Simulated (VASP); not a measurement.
Write the native input for VASP 6.6.1 that does the following.

```
Task                   : single point
Functional             : PBE
Potentials or basis    : VASP PAW PBE potentials, release 64 (Hf_pv, B, C)
Cutoff                 : 600 eV
k mesh                 : 7 × 7 × 7
Occupations            : gaussian, width 0.2 eV
Spin                   : no spin polarisation
Dipole correction      : no
Further INCAR settings : ALGO = Normal; EDIFF = 1e-06; NBANDS = 26
```

The structure of HfB5C2 lies in POSCAR:

```
HfB5C2
1.0
   -1.5134315580      1.5134315580      8.1036336950
    1.5134315580     -1.5134315580      8.1036336950
    1.5134315580      1.5134315580     -8.1036336950
Hf B C
1 5 2
Direct
    0.5000000000      0.5000000000      0.0000000000
    0.6309262177      0.1309262177      0.5000000000
    0.1309262177      0.6309262177      0.5000000000
    0.8690737823      0.3690737823      0.5000000000
    0.3690737823      0.8690737823      0.5000000000
    0.0000000000      0.0000000000      0.0000000000
    0.1741930748      0.1741930748      0.0000000000
    0.8258069252      0.8258069252      0.0000000000
```

The cell was generated, and may not be a known phase.

One way to write it, as run:

INCAR

```
PREC     = Accurate       # precision mode
ENCUT    = 600            # plane-wave cutoff, eV
EDIFF    = 1E-6           # SCF threshold, eV
ISMEAR   = 0              # smearing method
SIGMA    = 0.2            # smearing width, eV
LREAL    = F              # projectors in reciprocal space
LASPH    = T              # aspherical terms in the spheres
NELM     = 120            # most SCF steps
ALGO     = Normal         # electronic algorithm
ISIF     = 2              # what is computed and relaxed
LWAVE    = F              # write WAVECAR
LCHARG   = T              # write CHGCAR
GGA      = PE             # functional
LELF     = T              # ELF
LVHAR    = T            
NBANDS   = 26             # bands
GGA_COMPAT= F
```

KPOINTS

```
regular mesh
0
Gamma
  7 7 7
```

Potentials or basis: VASP PAW PBE potentials, release 64 (Hf_pv, B, C).

The run is started by

```console
$ cat potpaw_PBE.64/Hf_pv/POTCAR potpaw_PBE.64/B/POTCAR potpaw_PBE.64/C/POTCAR > POTCAR
$ mpirun -np 1 vasp_std > vasp.out
```

Results of the run:

| Quantity | Value |
| --- | --- |
| Pressure | 0.5 GPa |
| Largest force | 0.046 eV/Å |
| Band gap on the k mesh | zero (an odd number of electrons rules out a gap without spin polarisation) |

Caveat: spin-orbit coupling is left out, which moves the levels of the heavy elements; an odd number of electrons without spin polarisation forces a metal; a magnetic or distorted state may lie lower.

It took 10 min on 1 thread of Intel Xeon 8481C, on a shared host, peak memory 0.73 GiB.
